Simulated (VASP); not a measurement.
# HgTe in VASP: single point with PBEsol

Aim: the single point of HgTe with PBEsol.

Everything below comes from runs of VASP 6.6.1. Logs are shortened: lines on timing, memory, paths and dates and some standing lists are left out, and cuts for length are marked.

## Step 1: The cell of the first run

The cell holds a slab with vacuum, 14 atoms: a = 6.512 Å, b = 7.975 Å, c = 24.464 Å, α = 90.00°, β = 90.00°, γ = 114.09°.

## Step 2: Single point, PBEsol

INCAR

```
  PREC = Accurate
  ENCUT = 400
  EDIFF = 1E-6
  ISMEAR = 0
  SIGMA = 0.1
  LREAL = F
  LASPH = T
  NELM = 120
  ALGO = Normal
  ISIF = 2
  LWAVE = F
  LCHARG = F
  LDIPOL = T
  IDIPOL = 3
  DIPOL = 0.5 0.5 0.500
  GGA = PS
  NBANDS = 76
  GGA_COMPAT = F
  NELMDL = -8
  KPAR = 4
```

KPOINTS

```
regular mesh
0
Gamma
  6 5 1
```

POSCAR

```
HgTe
1.0
    6.5117726126      0.0000000000      0.0000000000
   -3.2558863063      7.2803831079      0.0000000000
    0.0000000000      0.0000000000     24.4644980403
Te Hg
7 7
Direct
    0.7087499934      0.7532863007      0.3226584740
    0.2497209511      0.0703270058      0.3646396957
    0.0041005679      0.4808548033      0.4255309350
    0.6963775126      0.9014081171      0.4881583058
    0.4295937864      0.3133326416      0.5492213770
    0.1356734880      0.6809365513      0.6043304702
    0.7634452066      0.0950615676      0.6851100645
    0.5814837527      0.4083943016      0.3563175039
    0.3860765988      0.7872663615      0.3853851143
    0.1146433403      0.1906537834      0.4589291846
    0.8628583048      0.6415517178      0.5069287492
    0.5364124658      0.0171740431      0.5779027759
    0.1131586266      0.3093185155      0.6206237430
    0.9177054050      0.8504342898      0.6542636070
```

Potentials or basis: VASP PAW PBE potentials, release 64 (Te, Hg).

The run is started by

```bash
> cat potpaw_PBE.64/Te/POTCAR potpaw_PBE.64/Hg/POTCAR > POTCAR
> mpirun -np 4 vasp_std > vasp.out
```

OUTCAR:

```text
PREC = Accurate
   ENCUT = 400
   EDIFF = 1E-6
   ISMEAR = 0
   LREAL = F
   LASPH = T
   NELM = 120
   ISIF = 2
   GGA = PS
   NELMDL = -8

 ion  position               nearest neighbor table
   1  0.709  0.753  0.323-   8 2.66   9 2.70   2 3.55
   2  0.250  0.070  0.365-   8 2.69  10 2.78   9 2.79   1 3.55
   3  0.004  0.481  0.426-  11 2.72  10 2.81   9 2.86   8 3.08
   4  0.696  0.901  0.488-  11 2.74  12 2.75  10 2.85   9 3.12
   5  0.430  0.313  0.549-  13 2.69  12 2.81  10 2.90  11 3.14
   6  0.136  0.681  0.604-  14 2.63  11 2.91  13 2.93  12 2.95
   7  0.763  0.095  0.685-  14 2.64  13 2.72  12 2.95
   8  0.581  0.408  0.356-   1 2.66   2 2.69   3 3.08  10 3.77   9 3.79
   9  0.386  0.787  0.385-   1 2.70   2 2.79   3 2.86   4 3.12   8 3.79
  10  0.115  0.191  0.459-   2 2.78   3 2.81   4 2.85   5 2.90   8 3.77
  11  0.863  0.642  0.507-   3 2.72   4 2.74   6 2.91   5 3.14
  12  0.536  0.017  0.578-   4 2.75   5 2.81   7 2.95   6 2.95  13 3.67  14 3.76
  13  0.113  0.309  0.621-   5 2.69   7 2.72   6 2.93  14 3.45  12 3.67
  14  0.918  0.850  0.654-   6 2.63   7 2.64  13 3.45  12 3.76

  LATTYP: Found a base centered orthorhombic cell.
 ALAT       =     6.5117726126
 B/A-ratio  =     2.2360679775
 C/A-ratio  =     3.7569644236

  Lattice vectors:

 A1 = (   3.2558863063,  -7.2803831079,   0.0000000000)
 A2 = (   3.2558863063,   7.2803831079,   0.0000000000)
 A3 = (   0.0000000000,   0.0000000000,  24.4644980403)

Analysis of symmetry for initial positions (statically):
=====================================================================
 Subroutine PRICEL returns:
 Original cell was already a primitive cell.

 Routine SETGRP: Setting up the symmetry group for a
 base centered orthorhombic supercell.

 Subroutine GETGRP returns: Found  1 space group operations
 (whereof  1 operations were pure point group operations)
 out of a pool of  8 trial point group operations.

The static configuration has the point symmetry C_1 .

Analysis of symmetry for dynamics (positions and initial velocities):
=====================================================================
 Subroutine PRICEL returns:
 Original cell was already a primitive cell.

 Routine SETGRP: Setting up the symmetry group for a
 base centered orthorhombic supercell.

 Subroutine GETGRP returns: Found  1 space group operations
 (whereof  1 operations were pure point group operations)
 out of a pool of  8 trial point group operations.

The dynamic configuration has the point symmetry C_1 .

 Subroutine INISYM returns: Found  1 space group operations
 (whereof  1 operations are pure point group operations),
 and found     1 'primitive' translations

----------------------------------------------------------------------------------------

                                     Primitive cell

  volume of cell :    1159.8178

  direct lattice vectors                    reciprocal lattice vectors
     6.511772613  0.000000000  0.000000000     0.153568016  0.068677705  0.000000000
    -3.255886306  7.280383108  0.000000000     0.000000000  0.137355409  0.000000000
     0.000000000  0.000000000 24.464498040     0.000000000  0.000000000  0.040875558

  length of vectors
     6.511772613  7.975260111 24.464498040     0.168225333  0.137355409  0.040875558

  position of ions in fractional coordinates (direct lattice)
     0.708749993  0.753286301  0.322658474
     0.249720951  0.070327006  0.364639696
     0.004100568  0.480854803  0.425530935
     0.696377513  0.901408117  0.488158306
     0.429593786  0.313332642  0.549221377
     0.135673488  0.680936551  0.604330470
     0.763445207  0.095061568  0.685110065
     0.581483753  0.408394302  0.356317504
     0.386076599  0.787266362  0.385385114
     0.114643340  0.190653783  0.458929185
     0.862858305  0.641551718  0.506928749
     0.536412466  0.017174043  0.577902776
     0.113158627  0.309318516  0.620623743
     0.917705405  0.850434290  0.654263607

  ion indices of the primitive-cell ions
   primitive index   ion index
                 1           1
                 2           2
                 3           3
                 4           4
                 5           5
                 6           6
                 7           7
                 8           8
                 9           9
                10          10
                11          11
                12          12
                13          13
                14          14

----------------------------------------------------------------------------------------

 KPOINTS: regular mesh

Automatic generation of k-mesh.
 Grid dimensions read from file:
 generate k-points for:    6    5    1

 Generating k-lattice:

  Cartesian coordinates                     Fractional coordinates (reciprocal lattice)
     0.025594669  0.011446284  0.000000000     0.166666667  0.000000000  0.000000000
     0.000000000  0.027471082  0.000000000     0.000000000  0.200000000  0.000000000
     0.000000000  0.000000000  0.040875558     0.000000000  0.000000000  1.000000000

  Length of vectors
     0.028037555  0.027471082  0.040875558

  Shift w.r.t. Gamma in fractional coordinates (k-lattice)
     0.000000000  0.000000000  0.000000000

 -----------------------------------------------------------------------------
|                                                                             |
|           W    W    AA    RRRRR   N    N  II  N    N   GGGG   !!!           |
|           W    W   A  A   R    R  NN   N  II  NN   N  G    G  !!!           |
|           W    W  A    A  R    R  N N  N  II  N N  N  G       !!!           |
|           W WW W  AAAAAA  RRRRR   N  N N  II  N  N N  G  GGG   !            |
|           WW  WW  A    A  R   R   N   NN  II  N   NN  G    G                |
|           W    W  A    A  R    R  N    N  II  N    N   GGGG   !!!           |
|                                                                             |
|     Your reciprocal lattice and k-lattice belong to different lattice       |
|     classes:                                                                |
|                                                                             |
|        The reciprocal lattice is base centered orthorhombic,                |
|        whereas your k-lattice is simple monoclinic.                         |
|                                                                             |
|     Results are often still useful ...                                      |
|                                                                             |
 -----------------------------------------------------------------------------

 WARNING: IBZKPT: internal override: KBLOWUP is changed to .FALSE.
      ... skipping the blow-up phase ...

 Subroutine IBZKPT returns following result:
 ===========================================

 Found     16 irreducible k-points:

 Following reciprocal coordinates:
            Coordinates               Weight
  0.000000  0.000000  0.000000      1.000000
  0.166667  0.000000  0.000000      2.000000
  0.333333  0.000000  0.000000      2.000000
  0.500000  0.000000  0.000000      1.000000
  0.000000  0.200000  0.000000      2.000000
  0.166667  0.200000  0.000000      2.000000
[... 8 lines left out ...]
 -0.333333  0.400000  0.000000      2.000000
 -0.166667  0.400000  0.000000      2.000000
   k-points           NKPTS =     16   k-points in BZ     NKDIM =     16   number of bands    NBANDS=     76
   number of dos      NEDOS =    301   number of ions     NIONS =     14
   total plane-waves  NPLWV = 362880
   dimension x,y,z NGX =    42 NGY =   54 NGZ =  160
   dimension x,y,z NGXF=    84 NGYF=  108 NGZF=  320
   ions per type =               7   7
   NGX,Y,Z   is equivalent  to a cutoff of  10.72, 11.26, 10.87 a.u.
   NGXF,Y,Z  is equivalent  to a cutoff of  21.45, 22.51, 21.75 a.u.
 SYSTEM =  unknown system
   PREC   = accura    normal or accurate (medium, high low for compatibility)
   ISTART =      0    job   : 0-new  1-cont  2-samecut
   ICHARG =      2    charge: 1-file 2-atom 10-const
   ISPIN  =      1    spin polarized calculation?
   LNONCOLLINEAR =      F non collinear calculations
   LSORBIT =      F    spin-orbit coupling
   LASPH  =      T    aspherical Exc in radial PAW
   ENCUT  =  400.0 eV  29.40 Ry    5.42 a.u.  10.62 13.01 39.90*2*pi/ulx,y,z
   NELM   =    120;   NELMIN=  2; NELMDL= -8     # of ELM steps
   EDIFF  = 0.1E-05   stopping-criterion for ELM
   LREAL  =      F    real-space projection
   EDIFFG = 0.1E-04   stopping-criterion for IOM
   NSW    =      0    number of steps for IOM
   IBRION =     -1    ionic relax: 0-MD 1-quasi-New 2-CG
   NFREE  =      0    steps in history (QN), initial steepest desc. (CG)
   ISIF   =      2    stress and relaxation
   ISYM   =      2    0-nonsym 1-usesym 2-fastsym
   POTIM  = 0.5000    time-step for ionic-motion
   TEBEG  =    0.0;   TEEND  =   0.0 temperature during run
   PSTRESS=    0.0 pullay stress
   NELECT =     126.0000    total number of electrons
   NUPDOWN=      -1.0000    fix difference up-down
   EMIN   =  10.00;   EMAX   =-10.00  energy-range for DOS
   EFERMI =   0.00;   METHOD = LEGACY
   ISMEAR =     0;   SIGMA  =   0.10  broadening in eV -4-tet -1-fermi 0-gaus
   EFERMI_NEDOS =   21; number of points for ismear=-14 and -15
   IALGO  =     38    algorithm
   IMIX   =      4    mixing-type and parameters
     AMIX     =   0.40;   BMIX     =  1.00
     AMIX_MAG =   1.60;   BMIX_MAG =  1.00
  volume/ion in A,a.u.               =      82.84       559.06
  Fermi-wavevector in a.u.,A,eV,Ry     =   0.781151  1.476162  8.302236  0.610197
  Thomas-Fermi vector in A             =   1.884610
   LORBIT       =      0    0 simple, 1 ext, 2 COOP (PROOUT), +10 PAW based schemes
   GGA     = PS    functional components
   LHFCALC =     F    Hartree Fock is set to
   AEXX    =    0.0000 exact exchange contribution
   IVDW    =     0    specifies the selected vdW correction
   LEPSILON=     F    determine dielectric tensor
   LRPA    =     F    only Hartree local field effects (RPA)
 non-spin polarized calculation
 Gauss-broadening in eV      SIGMA  =   0.10
  energy-cutoff  :      400.00
  volume of cell :     1159.82
 maximum number of plane-waves:     21148
   NGX = 21   NGY = 25   NGZ = 79

 number of electron     126.0000000 magnetization

 dipolmoment           0.000000      0.000000     -0.404901 electrons x Angstroem

 Free energy of the ion-electron system (eV)
  ---------------------------------------------------
  ext. energy  EPLUGINS =         0.00000000
  ---------------------------------------------------
  free energy    TOTEN  =       -28.54300711 eV

  energy without entropy =      -28.54208730  energy(sigma->0) =      -28.54254721

 E-fermi :  -1.1072     XC(G=0):  -4.1449

 val. band max:       -1.2725241293   @ k =  -0.1667   0.2000   0.0000
 cond. band min:      -0.9739128592   @ k =   0.0000   0.0000   0.0000
 fundamental gap:      0.2986112701
 Fermi energy:        -1.1072294531

 k-point     1 :       0.0000    0.0000    0.0000
  band No.  band energies     occupation
      1     -13.9044      2.00000
      2     -13.2237      2.00000
      3     -13.1254      2.00000
      4     -12.8719      2.00000
      5     -12.6161      2.00000
      6     -12.3965      2.00000
[... 1237 lines left out ...]
     74       1.6713      0.00000
     75       1.9061      0.00000
 [bands above 75 left out]

------------------------ aborting loop because EDIFF is reached ----------------------------------------

 vacuum level on the upper side and lower side of the slab       (xc-potential included)        -0.758         0.749

  FORCE on cell =-STRESS in cart. coord.  units (eV):
  Direction    XX          YY          ZZ          XY          YZ          ZX
  --------------------------------------------------------------------------------------
  -------------------------------------------------------------------------------------
  Total        0.5405200      1.0281063      0.3148833     -0.0632135     -0.0135817     -0.1800433
  in kB        0.7466767      1.4202305      0.4349812     -0.0873234     -0.0187618     -0.2487126
  external PRESSURE =       0.8672961 kB  Pullay stress =       0.0000000 kB

 VOLUME and BASIS-vectors are now :
 -----------------------------------------------------------------------------
  energy-cutoff  :      400.00
  volume of cell :     1159.82
      direct lattice vectors                 reciprocal lattice vectors
     6.511772613  0.000000000  0.000000000     0.153568016  0.068677705  0.000000000
    -3.255886306  7.280383108  0.000000000     0.000000000  0.137355409  0.000000000
     0.000000000  0.000000000 24.464498040     0.000000000  0.000000000  0.040875558

 POSITION                                       TOTAL-FORCE (eV/Angst)
 -----------------------------------------------------------------------------------
      2.16260      5.48421      7.89368         0.013181      0.041631     -0.033362
      1.39715      0.51201      8.92073        -0.038244     -0.009101     -0.018154
     -1.53891      3.50081     10.41040         0.013773     -0.006860     -0.027277
      1.59977      6.56260     11.94255        -0.022432     -0.003271     -0.009785
      1.77724      2.28118     13.43643         0.021778      0.020211     -0.023578
     -1.33358      4.95748     14.78464         0.035229     -0.033523     -0.010961
      4.66187      0.69208     16.76087        -0.064713      0.022781      0.054344
      2.45680      2.97327      8.71713         0.035973     -0.016365      0.004882
     -0.04921      5.73160      9.42825        -0.010710     -0.014681      0.020488
      0.12578      1.38803     11.22747         0.010453      0.002513      0.002105
      3.52992      4.67074     12.40176        -0.007697     -0.001952      0.020155
      3.43708      0.12503     14.13810         0.002236     -0.006432      0.006542
     -0.27024      2.25196     15.18325        -0.001025      0.027467      0.003615
      3.20697      6.19149     16.00623         0.012199     -0.022417      0.010984
 -----------------------------------------------------------------------------------
    total drift:                               -0.000408      0.000353      0.000248

  FREE ENERGIE OF THE ION-ELECTRON SYSTEM (eV)
  ---------------------------------------------------
  free  energy   TOTEN  =       -28.5430071109 eV

  energy  without entropy=      -28.5420873048  energy(sigma->0) =      -28.54254721

 vacuum level on the upper side and lower side of the slab         2.350         3.896
```

Wall time 15 min (4 MPI ranks of Intel Xeon Platinum 8259CL at 2.50GHz (Skylake/Cascade Lake), shared host); peak memory 1.2 GiB.

Results:

```
Free energy            : -28.5430 eV
Largest force          : 0.088 eV/Å
Band gap on the k mesh : 0.30 eV (least direct gap 0.31 eV)
```

Forces in eV/Å, atoms in the order of the input:
```
Te   0.013  0.042 -0.033
Te  -0.038 -0.009 -0.018
Te   0.014 -0.007 -0.027
Te  -0.022 -0.003 -0.010
Te   0.022  0.020 -0.024
Te   0.035 -0.034 -0.011
Te  -0.065  0.023  0.054
Hg   0.036 -0.016  0.005
Hg  -0.011 -0.015  0.020
Hg   0.010  0.003  0.002
Hg  -0.008 -0.002  0.020
Hg   0.002 -0.006  0.007
Hg  -0.001  0.027  0.004
Hg   0.012 -0.022  0.011
```

Caveat: the PAW data sets were made with another functional, which shifts forces and pressure a little; spin-orbit coupling is left out, which moves the levels of the heavy elements.
